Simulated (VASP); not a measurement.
# MgO in VASP: single point with PBE+D3(BJ)

Aim: the single point of MgO with PBE+D3(BJ).

Program: VASP 6.6.1. These are calculated values, not measurements. Logs are shortened: lines on timing, memory, paths and dates and some standing lists are left out, and cuts for length are marked.

## 1. The cell of the first run

The cell holds a slab with vacuum, 4 atoms: a = 3.295 Å, b = 3.295 Å, c = 17.500 Å, α = 90.00°, β = 90.00°, γ = 120.00°.

## 2. Single point, PBE+D3(BJ) (layers slid over each other)

INCAR

```
SYSTEM = MgO
  ALGO = Normal
  DIPOL = 0.5 0.5 0.374
  EDIFF = 1E-6
  ENCUT = 520
  GGA = PE
  GGA_COMPAT = .False.
  IDIPOL = 3
  ISIF = 2
  ISMEAR = 0
  IVDW = 12
  LASPH = .True.
  LCHARG = .True.
  LDIPOL = .True.
  LELF = .True.
  LREAL = .False.
  LVACPOTAV = .True.
  LVHAR = .True.
  LWAVE = .False.
  NBANDS = 16
  NELM = 120
  NELMDL = -8
  PREC = Accurate
  SIGMA = 0.05
```

KPOINTS

```
k-points
0
Gamma
  9 9 1
  0 0 0
```

POSCAR

```
MgO
1.0
    3.2945171183      0.0000000000      0.0000000000
   -1.6472585592      2.8531355176      0.0000000000
    0.0000000000      0.0000000000     17.5000000000
Mg O
2 2
Direct
    0.3333333333      0.6666666667      0.2571428571
    0.5000000000      1.0000000000      0.4914285714
    0.6666666667      0.3333333333      0.2571428571
    0.8333333333      0.6666666667      0.4914285714
```

Potentials or basis: VASP PAW PBE potentials, release 64 (Mg, O).

Command:

```sh
> cat potpaw_PBE.64/Mg/POTCAR potpaw_PBE.64/O/POTCAR > POTCAR
> mpirun -np 1 vasp_std > vasp.out
```

OUTCAR:

```text
SYSTEM = MgO
   EDIFF = 1E-6
   ENCUT = 520
   GGA = PE
   ISIF = 2
   ISMEAR = 0
   IVDW = 12
   LASPH = .True.
   LREAL = .False.
   NELM = 120
   NELMDL = -8
   PREC = Accurate
 IVDW          = 12

 ion  position               nearest neighbor table
   1  0.333  0.667  0.257-   3 1.90   3 1.90   3 1.90
   2  0.500  0.000  0.491-   4 1.90   4 1.90   4 1.90
   3  0.667  0.333  0.257-   1 1.90   1 1.90   1 1.90
   4  0.833  0.667  0.491-   2 1.90   2 1.90   2 1.90

  LATTYP: Found a hexagonal cell.
 ALAT       =     3.2945171183
 C/A-ratio  =     5.3118558416

  Lattice vectors:

 A1 = (   3.2945171183,   0.0000000000,   0.0000000000)
 A2 = (  -1.6472585592,   2.8531355176,   0.0000000000)
 A3 = (   0.0000000000,   0.0000000000,  17.5000000000)

Analysis of symmetry for initial positions (statically):
=====================================================================
 Subroutine PRICEL returns:
 Original cell was already a primitive cell.

 Routine SETGRP: Setting up the symmetry group for a
 hexagonal supercell.

 Subroutine GETGRP returns: Found  2 space group operations
 (whereof  2 operations were pure point group operations)
 out of a pool of 24 trial point group operations.

The static configuration has the point symmetry C_1h.

Analysis of symmetry for dynamics (positions and initial velocities):
=====================================================================
 Subroutine PRICEL returns:
 Original cell was already a primitive cell.

 Routine SETGRP: Setting up the symmetry group for a
 hexagonal supercell.

 Subroutine GETGRP returns: Found  2 space group operations
 (whereof  2 operations were pure point group operations)
 out of a pool of 24 trial point group operations.

The dynamic configuration has the point symmetry C_1h.

 Subroutine INISYM returns: Found  2 space group operations
 (whereof  2 operations are pure point group operations),
 and found     1 'primitive' translations

----------------------------------------------------------------------------------------

                                     Primitive cell

  volume of cell :     164.4948

  direct lattice vectors                    reciprocal lattice vectors
     3.294517118  0.000000000  0.000000000     0.303534620  0.175245794  0.000000000
    -1.647258559  2.853135518  0.000000000     0.000000000  0.350491589  0.000000000
     0.000000000  0.000000000 17.500000000     0.000000000  0.000000000  0.057142857

  length of vectors
     3.294517118  3.294517118 17.500000000     0.350491589  0.350491589  0.057142857

  position of ions in fractional coordinates (direct lattice)
[... 92 lines left out ...]
   PSTRESS=    0.0 pullay stress
   NELECT =      16.0000    total number of electrons
   NUPDOWN=      -1.0000    fix difference up-down
   EMIN   =  10.00;   EMAX   =-10.00  energy-range for DOS
   EFERMI =   0.00;   METHOD = LEGACY
   ISMEAR =     0;   SIGMA  =   0.05  broadening in eV -4-tet -1-fermi 0-gaus
   EFERMI_NEDOS =   21; number of points for ismear=-14 and -15
   IALGO  =     38    algorithm
   IMIX   =      4    mixing-type and parameters
     AMIX     =   0.40;   BMIX     =  1.00
     AMIX_MAG =   1.60;   BMIX_MAG =  1.00
  volume/ion in A,a.u.               =      41.12       277.52
  Fermi-wavevector in a.u.,A,eV,Ry     =   0.752889  1.422753  7.712344  0.566841
  Thomas-Fermi vector in A             =   1.850203
   LORBIT       =      0    0 simple, 1 ext, 2 COOP (PROOUT), +10 PAW based schemes
   GGA     = PE    functional components
   LHFCALC =     F    Hartree Fock is set to
   AEXX    =    0.0000 exact exchange contribution
   IVDW    =    12    specifies the selected vdW correction
   LEPSILON=     F    determine dielectric tensor
   LRPA    =     F    only Hartree local field effects (RPA)
 non-spin polarized calculation
 Gauss-broadening in eV      SIGMA  =   0.05
  energy-cutoff  :      520.00
  volume of cell :      164.49
 maximum number of plane-waves:      4470
 NGX is ok and might be reduce to    28
   NGX = 13   NGY = 13   NGZ = 65

 dipolmoment           0.000000      0.000000     -0.000103 electrons x Angstroem

 number of electron      15.9999997 magnetization

 dipolmoment           0.000000      0.000000      0.000807 electrons x Angstroem

 Free energy of the ion-electron system (eV)
  ---------------------------------------------------
  ext. energy  EPLUGINS =         0.00000000
  ---------------------------------------------------
  free energy    TOTEN  =       -21.97318498 eV

  energy without entropy =      -21.97318498  energy(sigma->0) =      -21.97318498

 E-fermi :  -3.3154     XC(G=0):  -3.8336

 val. band max:       -3.6035206172   @ k =   0.3333   0.3333   0.0000
 cond. band min:      -0.6595416370   @ k =   0.0000   0.0000   0.0000
 fundamental gap:      2.9439789802
 Fermi energy:        -3.3153758825

 k-point     1 :       0.0000    0.0000    0.0000
  band No.  band energies     occupation
      1     -19.0221      2.00000
      2     -19.0014      2.00000
      3      -4.8693      2.00000
      4      -4.3920      2.00000
      5      -3.9975      2.00000
      6      -3.9972      2.00000
[... 433 lines left out ...]
      3      -5.6843      2.00000
      4      -5.6215      2.00000
      5      -4.8151      2.00000
      6      -4.7873      2.00000
[... 8 lines left out ...]
     15       6.4739      0.00000
     16       6.7938      0.00000

 [... further k-points ...]

------------------------ aborting loop because EDIFF is reached ----------------------------------------

 Edisp (eV)   -0.42333

 E8    (eV) :    -0.1707

  FORCE on cell =-STRESS in cart. coord.  units (eV):
  Direction    XX          YY          ZZ          XY          YZ          ZX
  --------------------------------------------------------------------------------------
  -------------------------------------------------------------------------------------
  Total      -0.20198    -0.11910    -0.36964     0.00000     0.15029    -0.00000
  in kB      -1.96725    -1.16002    -3.60031     0.00000     1.46381    -0.00000
  external pressure =       -2.24 kB  Pullay stress =        0.00 kB

 VOLUME and BASIS-vectors are now :
 -----------------------------------------------------------------------------
  energy-cutoff  :      520.00
  volume of cell :      164.49
      direct lattice vectors                 reciprocal lattice vectors
     3.294517118  0.000000000  0.000000000     0.303534620  0.175245794  0.000000000
    -1.647258559  2.853135518  0.000000000     0.000000000  0.350491589  0.000000000
     0.000000000  0.000000000 17.500000000     0.000000000  0.000000000  0.057142857

 POSITION                                       TOTAL-FORCE (eV/Angst)
 -----------------------------------------------------------------------------------
     -0.00000      1.90209      4.50000         0.000000     -0.011607      0.078559
      1.64726      0.00000      8.60000        -0.000000      0.024749     -0.082924
      1.64726      0.95105      4.50000         0.000000     -0.025053     -0.000212
      1.64726      1.90209      8.60000        -0.000000      0.011910      0.004577
 -----------------------------------------------------------------------------------
    total drift:                               -0.000000     -0.000025      0.000057

  FREE ENERGIE OF THE ION-ELECTRON SYSTEM (eV)
  ---------------------------------------------------
  free  energy   TOTEN  =       -22.3965115660 eV

  energy  without entropy=      -22.3965115660  energy(sigma->0) =      -22.39651157

 vacuum level on the upper side and lower side of the slab         1.888         1.873
```

Wall time 2.1 min (1 thread of Intel Xeon (Emerald Rapids), shared host); peak memory 0.34 GiB.

What came out:

* Free energy: -22.3965 eV
* Largest force: 0.087 eV/Å
* Band gap on the k mesh: 2.94 eV (least direct gap 3.32 eV)
* Dispersion energy per atom: -0.106 eV

Forces on the atoms (eV/Å):
```
Mg   0.000 -0.012  0.079
Mg   0.000  0.025 -0.083
O    0.000 -0.025  0.000
O    0.000  0.012  0.005
```

Levels at points of the mesh, in eV from the valence-band top:
```tsv
k point	band 4	band 5	band 6	band 7	band 8	band 9	band 10	band 11	band 12	band 13
(0.00, 0.00, 0.00)	-0.79	-0.39	-0.39	-0.38	-0.38	2.94	4.02	5.08	6.27	6.28
```

Caveat: the cell differs from its parent crystal (layers slid over each other).
